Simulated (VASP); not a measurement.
**ZnSe: single point with r2SCAN**

System: ZnSe, a slab with vacuum.

```
Zn Se
1.0
     4.06490    0.00000    0.00000
    -2.03245    3.52030    0.00000
     0.00000    0.00000   28.00000
Zn Se
1 1
Direct
  0.33333 0.66667 0.50462
  0.66667 0.33333 0.49538
```

```yaml
Program: VASP 6.6.1
Task: single point
Functional: r2SCAN
Potentials_or_basis: VASP PAW PBE potentials, release 64 (Zn, Se)
Cutoff: 440 eV
k_mesh: 9 × 9 × 1
Occupations: gaussian, width 0.02 eV
Spin: no spin polarisation
```

| Property | Result |
| --- | --- |
| Largest force | 0.110 eV/Å |
| Band gap on the k mesh | 2.44 eV |
| Ionisation potential of the upper face | 5.82 eV |

Forces on the atoms (eV/Å):
```
Zn   0.000  0.000 -0.110
Se   0.000  0.000  0.110
```

Levels at points of the mesh, in eV from the valence-band top:
| k point | band 6 | band 7 | band 8 | band 9 | band 10 | band 11 | band 12 | band 13 |
| --- | --- | --- | --- | --- | --- | --- | --- | --- |
| (0.00, 0.00, 0.00) | -5.96 | -1.55 | 0.00 | 0.00 | 2.44 | 5.50 | 6.07 | 6.36 |

Run time: 12 min on 1 thread of Intel Xeon 8259CL, with other jobs on the host, peak memory 0.45 GiB.

Caveat: the PAW data sets were made with another functional, which shifts forces and pressure a little.
